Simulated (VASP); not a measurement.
# Sc in VASP: single point with PBEsol+D3(BJ)

Aim: the single point of Sc with PBEsol+D3(BJ).

Everything below comes from runs of VASP 6.6.1. Logs are shortened: lines on timing, memory, paths and dates and some standing lists are left out, and cuts for length are marked.

### Step 1. The cell of the first run

The cell holds a slab with vacuum, 6 atoms: a = 3.124 Å, b = 3.124 Å, c = 32.559 Å, α = 90.00°, β = 90.00°, γ = 120.00°.

### Step 2. Single point, PBEsol+D3(BJ)

Contents of INCAR:

```
ALGO = Normal
DIPOL = 0.5 0.5 0.410
EDIFF = 1E-6
ENCUT = 400
GGA = PS
GGA_COMPAT = False
IDIPOL = 3
ISIF = 2
ISMEAR = 1
IVDW = 12
LASPH = True
LCHARG = True
LDIPOL = True
LELF = True
LREAL = False
LVACPOTAV = True
LVHAR = True
LWAVE = False
NBANDS = 42
NELM = 120
NELMDL = -8
PREC = Accurate
SIGMA = 0.1
```

Contents of KPOINTS:

```
k-points
0
Gamma
  12 12 1
```

Contents of POSCAR:

```
Sc
1.0
    3.1236299147      0.0000000000      0.0000000000
   -1.5618149574      2.7051428582      0.0000000000
    0.0000000000      0.0000000000     32.5589064654
Sc
6
Direct
    0.6666666667      0.3333333333      0.2149949356
    0.3333333333      0.6666666667      0.2929073637
    0.6666666667      0.3333333333      0.3715432888
    0.3333333333      0.6666666667      0.4496047738
    0.6666666667      0.3333333333      0.5275752458
    0.3333333333      0.6666666667      0.6055016571
```

Potentials or basis: VASP PAW PBE potentials, release 64 (Sc_sv).

Command:

```console
$ cat potpaw_PBE.64/Sc_sv/POTCAR > POTCAR
$ mpirun -np 1 vasp_std > vasp.out
```

OUTCAR:

```text
EDIFF = 1E-6
   ENCUT = 400
   GGA = PS
   ISIF = 2
   ISMEAR = 1
   IVDW = 12
   LASPH = True
   LREAL = False
   NELM = 120
   NELMDL = -8
   PREC = Accurate
 IVDW          = 12

 ion  position               nearest neighbor table
   1  0.667  0.333  0.215-   2 3.11   2 3.11   2 3.11
   2  0.333  0.667  0.293-   1 3.11   1 3.11   1 3.11   3 3.13   3 3.13   3 3.13
   3  0.667  0.333  0.372-   4 3.12   4 3.12   4 3.12   2 3.13   2 3.13   2 3.13
   4  0.333  0.667  0.450-   5 3.11   5 3.11   5 3.11   3 3.12   3 3.12   3 3.12
   5  0.667  0.333  0.528-   6 3.11   6 3.11   6 3.11   4 3.11   4 3.11   4 3.11
   6  0.333  0.667  0.606-   5 3.11   5 3.11   5 3.11

  LATTYP: Found a hexagonal cell.
 ALAT       =     3.1236299147
 C/A-ratio  =    10.4234199808

  Lattice vectors:

 A1 = (   3.1236299147,   0.0000000000,   0.0000000000)
 A2 = (  -1.5618149574,   2.7051428582,   0.0000000000)
 A3 = (   0.0000000000,   0.0000000000,  32.5589064654)

Analysis of symmetry for initial positions (statically):
=====================================================================
 Subroutine PRICEL returns:
 Original cell was already a primitive cell.

 Routine SETGRP: Setting up the symmetry group for a
 hexagonal supercell.

 Subroutine GETGRP returns: Found  6 space group operations
 (whereof  6 operations were pure point group operations)
 out of a pool of 24 trial point group operations.

The static configuration has the point symmetry C_3v.

Analysis of symmetry for dynamics (positions and initial velocities):
=====================================================================
 Subroutine PRICEL returns:
 Original cell was already a primitive cell.

 Routine SETGRP: Setting up the symmetry group for a
 hexagonal supercell.

 Subroutine GETGRP returns: Found  6 space group operations
 (whereof  6 operations were pure point group operations)
 out of a pool of 24 trial point group operations.

The dynamic configuration has the point symmetry C_3v.

 Subroutine INISYM returns: Found  6 space group operations
 (whereof  6 operations are pure point group operations),
 and found     1 'primitive' translations

----------------------------------------------------------------------------------------

                                     Primitive cell

  volume of cell :     275.1184

  direct lattice vectors                    reciprocal lattice vectors
     3.123629915  0.000000000  0.000000000     0.320140358  0.184833122  0.000000000
    -1.561814957  2.705142858  0.000000000     0.000000000  0.369666244  0.000000000
     0.000000000  0.000000000 32.558906465     0.000000000  0.000000000  0.030713562

  length of vectors
     3.123629915  3.123629915 32.558906465     0.369666244  0.369666244  0.030713562

  position of ions in fractional coordinates (direct lattice)
     0.666666667  0.333333333  0.214994936
     0.333333333  0.666666667  0.292907364
     0.666666667  0.333333333  0.371543289
     0.333333333  0.666666667  0.449604774
     0.666666667  0.333333333  0.527575246
     0.333333333  0.666666667  0.605501657

  ion indices of the primitive-cell ions
   primitive index   ion index
                 1           1
                 2           2
                 3           3
                 4           4
                 5           5
                 6           6

----------------------------------------------------------------------------------------

 KPOINTS: k-points

Automatic generation of k-mesh.
 Grid dimensions read from file:
 generate k-points for:   12   12    1

 Generating k-lattice:

  Cartesian coordinates                     Fractional coordinates (reciprocal lattice)
     0.026678363  0.015402760  0.000000000     0.083333333  0.000000000  0.000000000
     0.000000000  0.030805520  0.000000000     0.000000000  0.083333333  0.000000000
     0.000000000  0.000000000  0.030713562     0.000000000  0.000000000  1.000000000

  Length of vectors
     0.030805520  0.030805520  0.030713562

  Shift w.r.t. Gamma in fractional coordinates (k-lattice)
     0.000000000  0.000000000  0.000000000

 Subroutine IBZKPT returns following result:
 ===========================================

 Found     19 irreducible k-points:

 Following reciprocal coordinates:
            Coordinates               Weight
  0.000000  0.000000  0.000000      1.000000
  0.083333  0.000000  0.000000      6.000000
  0.166667  0.000000  0.000000      6.000000
  0.250000  0.000000  0.000000      6.000000
  0.333333  0.000000  0.000000      6.000000
  0.416667  0.000000  0.000000      6.000000
[... 11 lines left out ...]
  0.333333  0.250000  0.000000     12.000000
  0.333333  0.333333  0.000000      2.000000
   k-points           NKPTS =     19   k-points in BZ     NKDIM =     19   number of bands    NBANDS=     42
   number of dos      NEDOS =    301   number of ions     NIONS =      6
   total plane-waves  NPLWV =  86400
   dimension x,y,z NGX =    20 NGY =   20 NGZ =  216
   dimension x,y,z NGXF=    40 NGYF=   40 NGZF=  432
   ions per type =               6
   NGX,Y,Z   is equivalent  to a cutoff of  10.64, 10.64, 11.03 a.u.
   NGXF,Y,Z  is equivalent  to a cutoff of  21.29, 21.29, 22.06 a.u.
 SYSTEM =  unknown system
   PREC   = accura    normal or accurate (medium, high low for compatibility)
   ISTART =      0    job   : 0-new  1-cont  2-samecut
   ICHARG =      2    charge: 1-file 2-atom 10-const
   ISPIN  =      1    spin polarized calculation?
   LNONCOLLINEAR =      F non collinear calculations
   LSORBIT =      F    spin-orbit coupling
   LASPH  =      T    aspherical Exc in radial PAW
   ENCUT  =  400.0 eV  29.40 Ry    5.42 a.u.   5.09  5.09 53.10*2*pi/ulx,y,z
   NELM   =    120;   NELMIN=  2; NELMDL= -8     # of ELM steps
   EDIFF  = 0.1E-05   stopping-criterion for ELM
   LREAL  =      F    real-space projection
[... 7 lines left out ...]
   TEBEG  =    0.0;   TEEND  =   0.0 temperature during run
   PSTRESS=    0.0 pullay stress
   NELECT =      66.0000    total number of electrons
   NUPDOWN=      -1.0000    fix difference up-down
   EMIN   =  10.00;   EMAX   =-10.00  energy-range for DOS
   EFERMI =   0.00;   METHOD = LEGACY
   ISMEAR =     1;   SIGMA  =   0.10  broadening in eV -4-tet -1-fermi 0-gaus
   EFERMI_NEDOS =   21; number of points for ismear=-14 and -15
   IALGO  =     38    algorithm
   IMIX   =      4    mixing-type and parameters
     AMIX     =   0.40;   BMIX     =  1.00
     AMIX_MAG =   1.60;   BMIX_MAG =  1.00
  volume/ion in A,a.u.               =      45.85       309.43
  Fermi-wavevector in a.u.,A,eV,Ry     =   1.017223  1.922273 14.078535  1.034743
  Thomas-Fermi vector in A             =   2.150612
   LORBIT       =      0    0 simple, 1 ext, 2 COOP (PROOUT), +10 PAW based schemes
   GGA     = PS    functional components
   LHFCALC =     F    Hartree Fock is set to
   AEXX    =    0.0000 exact exchange contribution
   IVDW    =    12    specifies the selected vdW correction
   LEPSILON=     F    determine dielectric tensor
   LRPA    =     F    only Hartree local field effects (RPA)
 non-spin polarized calculation
 Methfessel and Paxton  Order N= 1 SIGMA  =   0.10
  energy-cutoff  :      400.00
  volume of cell :      275.12
 maximum number of plane-waves:      5035
   NGX = 11   NGY = 11   NGZ =107

 dipolmoment           0.000000      0.000000     -0.000183 electrons x Angstroem

 number of electron      65.9999988 magnetization

 dipolmoment           0.000000      0.000000      0.000099 electrons x Angstroem

 Free energy of the ion-electron system (eV)
  ---------------------------------------------------
  ext. energy  EPLUGINS =         0.00000000
  ---------------------------------------------------
  free energy    TOTEN  =       -37.81589504 eV

  energy without entropy =      -37.80734608  energy(sigma->0) =      -37.81304539

 E-fermi :   0.2224     XC(G=0):  -5.5936

 val. band max:        0.2155727307   @ k =   0.2500   0.0000   0.0000
 cond. band min:       0.2277867008   @ k =   0.1667   0.0000   0.0000
 fundamental gap:      0.0122139701
 Fermi energy:         0.2223919328

 k-point     1 :       0.0000    0.0000    0.0000
  band No.  band energies     occupation
      1     -49.0501      2.00000
      2     -49.0466      2.00000
      3     -48.6250      2.00000
      4     -48.5749      2.00000
      5     -48.5252      2.00000
      6     -48.5083      2.00000
[... 34 lines left out ...]
     41       1.8868     -0.00000
     42       1.9661     -0.00000

 k-point     2 :       0.0833    0.0000    0.0000
  band No.  band energies     occupation
      1     -49.0453      2.00000
      2     -49.0419      2.00000
      3     -48.6191      2.00000
      4     -48.5701      2.00000
      5     -48.5210      2.00000
      6     -48.5044      2.00000
[... 34 lines left out ...]
     41       1.9186     -0.00000
     42       1.9373     -0.00000

 k-point     3 :       0.1667    0.0000    0.0000
  band No.  band energies     occupation
      1     -49.0324      2.00000
      2     -49.0289      2.00000
      3     -48.6029      2.00000
      4     -48.5570      2.00000
      5     -48.5097      2.00000
      6     -48.4938      2.00000
[... 34 lines left out ...]
     41       1.9589     -0.00000
     42       2.0020     -0.00000

 k-point     4 :       0.2500    0.0000    0.0000
  band No.  band energies     occupation
      1     -49.0147      2.00000
      2     -49.0112      2.00000
      3     -48.5803      2.00000
      4     -48.5394      2.00000
      5     -48.4944      2.00000
      6     -48.4794      2.00000
[... 619 lines left out ...]
     41       1.3289     -0.00000
     42       1.5531     -0.00000

 k-point    18 :       0.3333    0.2500    0.0000
  band No.  band energies     occupation
      1     -48.9726      2.00000
      2     -48.9690      2.00000
      3     -48.5220      2.00000
      4     -48.5012      2.00000
      5     -48.4587      2.00000
      6     -48.4450      2.00000
[... 34 lines left out ...]
     41       1.1631     -0.00000
     42       1.3071     -0.00000

 k-point    19 :       0.3333    0.3333    0.0000
  band No.  band energies     occupation
      1     -48.9702      2.00000
      2     -48.9667      2.00000
      3     -48.5182      2.00000
      4     -48.4995      2.00000
      5     -48.4567      2.00000
      6     -48.4431      2.00000
[... 34 lines left out ...]
     41       0.9808     -0.00000
     42       1.1818     -0.00000

------------------------ aborting loop because EDIFF is reached ----------------------------------------

 Edisp (eV)   -2.23734

 E8    (eV) :    -1.6130

  FORCE on cell =-STRESS in cart. coord.  units (eV):
  Direction    XX          YY          ZZ          XY          YZ          ZX
  --------------------------------------------------------------------------------------
  -------------------------------------------------------------------------------------
  Total       2.54077     2.54077     0.08846    -0.00000    -0.00000    -0.00000
  in kB      14.79640    14.79640     0.51513    -0.00000    -0.00000    -0.00000
  external pressure =       10.04 kB  Pullay stress =        0.00 kB

 VOLUME and BASIS-vectors are now :
 -----------------------------------------------------------------------------
  energy-cutoff  :      400.00
  volume of cell :      275.12
      direct lattice vectors                 reciprocal lattice vectors
     3.123629915  0.000000000  0.000000000     0.320140358  0.184833122  0.000000000
    -1.561814957  2.705142858  0.000000000     0.000000000  0.369666244  0.000000000
     0.000000000  0.000000000 32.558906465     0.000000000  0.000000000  0.030713562

 POSITION                                       TOTAL-FORCE (eV/Angst)
 -----------------------------------------------------------------------------------
      1.56181      0.90171      7.00000        -0.000000      0.000000      0.000056
     -0.00000      1.80343      9.53674        -0.000000      0.000000     -0.011996
      1.56181      0.90171     12.09704         0.000000     -0.000000      0.005825
     -0.00000      1.80343     14.63864         0.000000     -0.000000     -0.059346
      1.56181      0.90171     17.17727        -0.000000     -0.000000      0.063329
     -0.00000      1.80343     19.71447         0.000000     -0.000000      0.002131
 -----------------------------------------------------------------------------------
    total drift:                                0.000000     -0.000000      0.001289

  FREE ENERGIE OF THE ION-ELECTRON SYSTEM (eV)
  ---------------------------------------------------
  free  energy   TOTEN  =       -40.0532381592 eV

  energy  without entropy=      -40.0446892050  energy(sigma->0) =      -40.05038851

 vacuum level on the upper side and lower side of the slab         3.952         3.950
```

Run time: 8.6 min. Hardware: 1 thread of Intel Xeon 8481C, shared host; peak memory 0.34 GiB.

What came out:

* Free energy: -40.0532 eV
* Largest force: 0.063 eV/Å
* Band gap on the k mesh: zero (bands 33 and 34 overlap by 0.69 eV)
* Dispersion energy per atom: -0.373 eV

Forces on the atoms (eV/Å):
```
Sc   0.000  0.000  0.000
Sc   0.000  0.000 -0.012
Sc   0.000  0.000  0.006
Sc   0.000  0.000 -0.059
Sc   0.000  0.000  0.063
Sc   0.000  0.000  0.002
```

Levels at points of the mesh, in eV from the Fermi level:
```csv
k point,band 29,band 30,band 31,band 32,band 33,band 34,band 35,band 36,band 37,band 38
"(0.00, 0.00, 0.00)",-2.63,-2.09,0.02,0.02,0.55,0.61,0.93,1.34,1.58,1.58
"(0.50, 0.00, 0.00)",-1.35,-1.27,-0.77,-0.49,-0.19,-0.14,-0.09,0.63,0.67,1.45
```

Caveat: the PAW data sets were made with another functional, which shifts forces and pressure a little.
